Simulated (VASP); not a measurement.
# Co in VASP: single point with PBE

Aim: the single point of Co with PBE.

All numbers are computed with VASP 6.6.1; they aren't measurements. Logs are shortened: lines on timing, memory, paths and dates and some standing lists are left out, and cuts for length are marked.

### Step 1. The cell of the first run

The cell holds a slab with vacuum, 1 atom: a = 5.654 Å, b = 5.654 Å, c = 40.852 Å, α = 90.00°, β = 90.00°, γ = 120.00°.

### Step 2. Single point, PBE, collinear spin, ferromagnetic start

INCAR reads:

```
SYSTEM = Co
ALGO = Normal
DIPOL = 0.5 0.5 0.745
EDIFF = 1E-6
ENCUT = 520
GGA = PE
GGA_COMPAT = .FALSE.
IDIPOL = 3
ISIF = 2
ISMEAR = 0
ISPIN = 2
LASPH = .TRUE.
LCHARG = .FALSE.
LDIPOL = .TRUE.
LMAXMIX = 4
LORBIT = 11
LREAL = .FALSE.
LWAVE = .FALSE.
MAGMOM = 3
NBANDS = 14
NELM = 200
NELMDL = -8
PREC = Accurate
SIGMA = 0.1
```

KPOINTS reads:

```
k-points
0
G
  6 6 1
  0 0 0
```

POSCAR reads:

```
Co
1.0
    5.6541540400      0.0000000000      0.0000000000
   -2.8270770200      4.8966410400      0.0000000000
    0.0000000000      0.0000000000     40.8519863132
Co
1
Direct
    0.6666666666      0.8333333330      0.7450268463
```

Potentials or basis: VASP PAW PBE potentials, release 64 (Co).

Launch:

```bash
$ cat potpaw_PBE.64/Co/POTCAR > POTCAR
$ mpirun -np 1 vasp_std > vasp.out
```

OUTCAR:

```text
SYSTEM = Co
   EDIFF = 1E-6
   ENCUT = 520
   GGA = PE
   ISIF = 2
   ISMEAR = 0
   ISPIN = 2
   LASPH = .TRUE.
   LORBIT = 11
   LREAL = .FALSE.
   NELM = 200
   NELMDL = -8
   PREC = Accurate

 ion  position               nearest neighbor table
   1  0.667  0.833  0.745-

  LATTYP: Found a hexagonal cell.
 ALAT       =     5.6541540400
 C/A-ratio  =     7.2251279368

  Lattice vectors:

 A1 = (   5.6541540400,   0.0000000000,   0.0000000000)
 A2 = (  -2.8270770200,   4.8966410400,   0.0000000000)
 A3 = (   0.0000000000,   0.0000000000,  40.8519863132)

Analysis of symmetry for initial positions (statically):
=====================================================================
 Subroutine PRICEL returns:
 Original cell was already a primitive cell.

 Routine SETGRP: Setting up the symmetry group for a
 hexagonal supercell.

 Subroutine GETGRP returns: Found 24 space group operations
 (whereof  2 operations were pure point group operations)
 out of a pool of 24 trial point group operations.

The static configuration has the point symmetry C_1h.
 The point group associated with its full space group is D_6h.

Analysis of symmetry for dynamics (positions and initial velocities):
=====================================================================
 Subroutine PRICEL returns:
 Original cell was already a primitive cell.

 Routine SETGRP: Setting up the symmetry group for a
 hexagonal supercell.

 Subroutine GETGRP returns: Found 24 space group operations
 (whereof  2 operations were pure point group operations)
 out of a pool of 24 trial point group operations.

The dynamic configuration has the point symmetry C_1h.
 The point group associated with its full space group is D_6h.

Analysis of structural, dynamic, and magnetic symmetry:
=====================================================================
 Subroutine PRICEL returns:
 Original cell was already a primitive cell.

 Routine SETGRP: Setting up the symmetry group for a
 hexagonal supercell.

 Subroutine GETGRP returns: Found 24 space group operations
 (whereof  2 operations were pure point group operations)
 out of a pool of 24 trial point group operations.

The overall configuration has the point symmetry C_1h.
 The point group associated with its full space group is D_6h.

 Subroutine INISYM returns: Found 24 space group operations
 (whereof  2 operations are pure point group operations),
 and found     1 'primitive' translations

----------------------------------------------------------------------------------------

                                     Primitive cell

  volume of cell :    1131.0429

  direct lattice vectors                    reciprocal lattice vectors
     5.654154040  0.000000000  0.000000000     0.176861117  0.102110813  0.000000000
    -2.827077020  4.896641040  0.000000000     0.000000000  0.204221627  0.000000000
     0.000000000  0.000000000 40.851986313     0.000000000  0.000000000  0.024478614

  length of vectors
     5.654154040  5.654154044 40.851986313     0.204221627  0.204221627  0.024478614

  position of ions in fractional coordinates (direct lattice)
     0.666666667  0.833333333  0.745026846

  ion indices of the primitive-cell ions
   primitive index   ion index
                 1           1

----------------------------------------------------------------------------------------

 KPOINTS: k-points

Automatic generation of k-mesh.
 Grid dimensions read from file:
 generate k-points for:    6    6    1

 Generating k-lattice:

  Cartesian coordinates                     Fractional coordinates (reciprocal lattice)
     0.029476853  0.017018469  0.000000000     0.166666667  0.000000000  0.000000000
     0.000000000  0.034036938  0.000000000     0.000000000  0.166666667  0.000000000
     0.000000000  0.000000000  0.024478614     0.000000000  0.000000000  1.000000000

  Length of vectors
     0.034036938  0.034036938  0.024478614

  Shift w.r.t. Gamma in fractional coordinates (k-lattice)
     0.000000000  0.000000000  0.000000000

 Subroutine IBZKPT returns following result:
 ===========================================

 Found      7 irreducible k-points:

 Following reciprocal coordinates:
            Coordinates               Weight
  0.000000  0.000000  0.000000      1.000000
  0.166667 -0.000000  0.000000      6.000000
  0.333333  0.000000  0.000000      6.000000
  0.500000 -0.000000  0.000000      3.000000
  0.166667  0.166667  0.000000      6.000000
  0.333333  0.166667  0.000000     12.000000
  0.333333  0.333333  0.000000      2.000000
   k-points           NKPTS =      7   k-points in BZ     NKDIM =      7   number of bands    NBANDS=     14
   number of dos      NEDOS =    301   number of ions     NIONS =      1
   total plane-waves  NPLWV = 564480
   dimension x,y,z NGX =    42 NGY =   42 NGZ =  320
   dimension x,y,z NGXF=    84 NGYF=   84 NGZF=  640
   ions per type =               1
   NGX,Y,Z   is equivalent  to a cutoff of  12.35, 12.35, 13.02 a.u.
   NGXF,Y,Z  is equivalent  to a cutoff of  24.70, 24.70, 26.04 a.u.
 SYSTEM =  Co
   PREC   = accura    normal or accurate (medium, high low for compatibility)
   ISTART =      0    job   : 0-new  1-cont  2-samecut
   ICHARG =      2    charge: 1-file 2-atom 10-const
   ISPIN  =      2    spin polarized calculation?
   LNONCOLLINEAR =      F non collinear calculations
   LSORBIT =      F    spin-orbit coupling
   LASPH  =      T    aspherical Exc in radial PAW
   ENCUT  =  520.0 eV  38.22 Ry    6.18 a.u.  10.51 10.51 75.96*2*pi/ulx,y,z
   NELM   =    200;   NELMIN=  2; NELMDL= -8     # of ELM steps
   EDIFF  = 0.1E-05   stopping-criterion for ELM
   LREAL  =      F    real-space projection
   EDIFFG = 0.1E-04   stopping-criterion for IOM
   NSW    =      0    number of steps for IOM
   IBRION =     -1    ionic relax: 0-MD 1-quasi-New 2-CG
   NFREE  =      0    steps in history (QN), initial steepest desc. (CG)
   ISIF   =      2    stress and relaxation
   ISYM   =      2    0-nonsym 1-usesym 2-fastsym
   POTIM  = 0.5000    time-step for ionic-motion
   TEBEG  =    0.0;   TEEND  =   0.0 temperature during run
   PSTRESS=    0.0 pullay stress
   NELECT =       9.0000    total number of electrons
   NUPDOWN=      -1.0000    fix difference up-down
   EMIN   =  10.00;   EMAX   =-10.00  energy-range for DOS
   EFERMI =   0.00;   METHOD = LEGACY
   ISMEAR =     0;   SIGMA  =   0.10  broadening in eV -4-tet -1-fermi 0-gaus
   EFERMI_NEDOS =   21; number of points for ismear=-14 and -15
   IALGO  =     38    algorithm
   IMIX   =      4    mixing-type and parameters
     AMIX     =   0.40;   BMIX     =  1.00
     AMIX_MAG =   1.60;   BMIX_MAG =  1.00
  volume/ion in A,a.u.               =    1131.04      7632.65
  Fermi-wavevector in a.u.,A,eV,Ry     =   0.326836  0.617630  1.453395  0.106821
  Thomas-Fermi vector in A             =   1.219042
   LORBIT       =     11    0 simple, 1 ext, 2 COOP (PROOUT), +10 PAW based schemes
   GGA     = PE    functional components
   LHFCALC =     F    Hartree Fock is set to
   AEXX    =    0.0000 exact exchange contribution
   IVDW    =     0    specifies the selected vdW correction
   LEPSILON=     F    determine dielectric tensor
   LRPA    =     F    only Hartree local field effects (RPA)
 spin polarized calculation
 Gauss-broadening in eV      SIGMA  =   0.10
  energy-cutoff  :      520.00
  volume of cell :     1131.04
 maximum number of plane-waves:     30559
   NGX = 21   NGY = 21   NGZ =151

 dipolmoment           0.000000      0.000000      0.000000 electrons x Angstroem

 number of electron       9.0000000 magnetization       2.9998719

 dipolmoment           0.000000      0.000000     -0.000000 electrons x Angstroem

 Free energy of the ion-electron system (eV)
  ---------------------------------------------------
  ext. energy  EPLUGINS =         0.00000000
  ---------------------------------------------------
  free energy    TOTEN  =        -1.62451762 eV

  energy without entropy =       -1.48694706  energy(sigma->0) =       -1.55573234

 E-fermi :  -3.9973     XC(G=0):  -0.5672

 val. band max:       -3.9975936055   @ k =   0.5000  -0.0000   0.0000
 cond. band min:      -3.9970379414   @ k =   0.1667   0.1667   0.0000
 fundamental gap:      0.0005556641
 Fermi energy:        -3.9973063486

 spin component 1

 k-point     1 :       0.0000    0.0000    0.0000
  band No.  band energies     occupation
      1      -6.2909      1.00000
      2      -6.2610      1.00000
      3      -6.2610      1.00000
      4      -6.2037      1.00000
      5      -6.2037      1.00000
      6      -5.2710      1.00000
      7      -1.5660      0.00000
      8      -0.0120      0.00000
      9       0.2765      0.00000
     10       0.2955      0.00000
     11       0.5077      0.00000
     12       0.5077      0.00000
     13       0.5881      0.00000
     14       0.5913      0.00000

 k-point     2 :       0.1667   -0.0000    0.0000
  band No.  band energies     occupation
      1      -6.2897      1.00000
      2      -6.2631      1.00000
      3      -6.2614      1.00000
      4      -6.2045      1.00000
      5      -6.1999      1.00000
      6      -5.1753      1.00000
      7      -1.4285      0.00000
      8      -0.3996      0.00000
      9       0.2550      0.00000
     10       0.3402      0.00000
     11       0.4578      0.00000
     12       0.4649      0.00000
     13       0.7553      0.00000
     14       0.7834      0.00000
[... 53 lines left out ...]
  band No.  band energies     occupation
      1      -6.2866      1.00000
      2      -6.2682      1.00000
      3      -6.2640      1.00000
      4      -6.2040      1.00000
      5      -6.1918      1.00000
      6      -4.8138      1.00000
      7      -1.5347      0.00000
      8      -0.8274      0.00000
      9      -0.5572      0.00000
     10       1.1749      0.00000
     11       1.2509      0.00000
     12       1.4994      0.00000
     13       1.5781      0.00000
     14       1.8169      0.00000

 k-point     7 :       0.3333    0.3333    0.0000
  band No.  band energies     occupation
      1      -6.2861      1.00000
      2      -6.2667      1.00000
      3      -6.2667      1.00000
      4      -6.1971      1.00000
      5      -6.1971      1.00000
      6      -4.7429      1.00000
      7      -1.2701      0.00000
      8      -1.2701      0.00000
      9      -0.6849      0.00000
     10       1.5328      0.00000
     11       1.5328      0.00000
     12       1.9365      0.00000
     13       2.2079      0.00000
     14       2.2079      0.00000
 Fermi energy:        -3.9973063486

 spin component 2

 k-point     1 :       0.0000    0.0000    0.0000
  band No.  band energies     occupation
      1      -4.3739      1.00000
      2      -4.0106      0.57473
      3      -4.0106      0.57472
      4      -3.9938      0.48028
      5      -3.9938      0.48028
      6      -3.9803      0.40503
      7      -0.9643      0.00000
      8       0.0617      0.00000
      9       0.1911      0.00000
     10       0.2192      0.00000
     11       0.5449      0.00000
     12       0.5528      0.00000
     13       1.0901      0.00000
     14       1.1177      0.00000

 k-point     2 :       0.1667   -0.0000    0.0000
  band No.  band energies     occupation
      1      -4.2639      0.99992
      2      -4.0120      0.58250
      3      -4.0037      0.53575
      4      -3.9985      0.50657
      5      -3.9948      0.48561
      6      -3.9733      0.36720
      7      -0.8051      0.00000
      8       0.1362      0.00000
      9       0.3218      0.00000
     10       0.3920      0.00000
     11       0.4598      0.00000
     12       0.7230      0.00000
     13       0.7669      0.00000
     14       1.1077      0.00000
[... 54 lines left out ...]
      1      -4.0325      0.69057
      2      -4.0094      0.56779
      3      -4.0016      0.52435
      4      -4.0000      0.51495
      5      -3.9884      0.44961
      6      -3.7394      0.00013
      7      -1.0183      0.00000
      8      -0.0220      0.00000
      9       0.0425      0.00000
     10       1.2991      0.00000
     11       1.3548      0.00000
     12       1.4210      0.00000
     13       1.5576      0.00000
     14       1.7800      0.00000

 k-point     7 :       0.3333    0.3333    0.0000
  band No.  band energies     occupation
      1      -4.0060      0.54872
      2      -4.0060      0.54871
      3      -4.0033      0.53356
      4      -4.0012      0.52219
      5      -4.0012      0.52218
      6      -3.6550      0.00000
      7      -0.7450      0.00000
      8      -0.7450      0.00000
      9       0.2076      0.00000
     10       1.7547      0.00000
     11       1.7547      0.00000
     12       2.1069      0.00000
     13       2.1871      0.00000
     14       2.1871      0.00000

------------------------ aborting loop because EDIFF is reached ----------------------------------------

 vacuum level on the upper side and lower side of the slab       (xc-potential included)        -0.012        -0.012

  FORCE on cell =-STRESS in cart. coord.  units (eV):
  Direction    XX          YY          ZZ          XY          YZ          ZX
  --------------------------------------------------------------------------------------
  -------------------------------------------------------------------------------------
  Total       -0.2971128     -0.2971128     -0.0001761     -0.0000000      0.0000000     -0.0000000
  in kB       -0.4208748     -0.4208748     -0.0002495     -0.0000000      0.0000000     -0.0000000
  external PRESSURE =      -0.2806663 kB  Pullay stress =       0.0000000 kB

 VOLUME and BASIS-vectors are now :
 -----------------------------------------------------------------------------
  energy-cutoff  :      520.00
  volume of cell :     1131.04
      direct lattice vectors                 reciprocal lattice vectors
     5.654154040  0.000000000  0.000000000     0.176861117  0.102110813  0.000000000
    -2.827077020  4.896641040  0.000000000     0.000000000  0.204221627  0.000000000
     0.000000000  0.000000000 40.851986313     0.000000000  0.000000000  0.024478614

 POSITION                                       TOTAL-FORCE (eV/Angst)
 -----------------------------------------------------------------------------------
      1.41354      4.08053     30.43583        -0.000000      0.000000      0.000000
 -----------------------------------------------------------------------------------
    total drift:                               -0.000000      0.000000      0.000029

  FREE ENERGIE OF THE ION-ELECTRON SYSTEM (eV)
  ---------------------------------------------------
  free  energy   TOTEN  =        -1.6245176240 eV

  energy  without entropy=       -1.4869470633  energy(sigma->0) =       -1.55573234

 vacuum level on the upper side and lower side of the slab         0.203         0.203

 total charge

# of ion       s       p       d       tot
------------------------------------------
    1        0.447   0.001   7.163   7.611

 magnetization (x)

# of ion       s       p       d       tot
------------------------------------------
    1        0.252   0.000   2.238   2.490
```

It took 27 min on 1 thread of Oxide Virtual Turin-like, shared host; peak memory 1.4 GiB.

What came out:

- Free energy: -1.6245 eV
- Band gap on the k mesh: zero (filled and empty bands overlap)
- Net moment: 3.00 μB per cell
- Site moments: Co +2.49 μB
- Valence electrons inside the program's atomic spheres: Co 7.61
